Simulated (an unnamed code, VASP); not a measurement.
# Be2ZnSO3 in VASP and in the unnamed code

```xyz
7
Lattice="4.4899 -0.0275 0.0241 -0.6811 4.6441 0.0086 -1.0035 -1.7293 4.2062" Properties=species:S:1:pos:R:3 pbc="T T T"
Be   -0.2119    2.3917    1.7294
Be    0.2304   -0.0230    0.2889
Zn    1.9685    2.3903    0.1060
S     1.8472   -1.1256    3.1090
O     0.5736    1.3260    0.9540
O     3.3751    3.3636    0.9994
O    -0.1581    2.3714    3.4232
```

Change from the starting cell: species swapped into the In2CuSe3Br type (P1, No. 1).

Alike in both runs: functional PBE; k mesh 6 × 6 × 6; occupations gaussian, width 0.02 eV; no spin polarisation.

The unnamed code relaxed the structure, and its values are those at the end. VASP's run is a single point on that final structure, the one shown.

|  | VASP | unnamed code |
| --- | --- | --- |
| version | VASP 6.6.1 | unnamed code |
| potentials or method | VASP PAW PBE potentials, release 64 (Be, Zn, S, O) | scalar-relativistic, plane waves, PAW |
| plane-wave cutoff (eV) | 600 | 420 |
| valence electrons in the cell | 40 | 40 |

The unnamed code gave:

* gap on the k mesh at the Fermi level (eV): 2.20
* least direct gap on the mesh (eV): 2.37
* pressure (GPa): 0.0
* rms of the force components (eV/Å): 0.002

Task: What did VASP give for the same quantities?

Result: gap on the k mesh at the Fermi level (eV): 2.21; least direct gap on the mesh (eV): 2.38; pressure (GPa): 0.0; rms of the force components (eV/Å): 0.030.

Time and hardware:

- unnamed code: 188 s of wall time on 1 thread of an Intel Xeon 6975P-C (Granite Rapids), started by `dft run input.yaml --threads 1 --pin off --max-ram 2560MiB --backend cpu --events-out ev --progress --plain --runs-dir out`.

Each run was timed once on a host shared with other jobs, which can slow it. The unnamed code's time covers its whole relaxation, of 13 steps. The unnamed code was a development build.
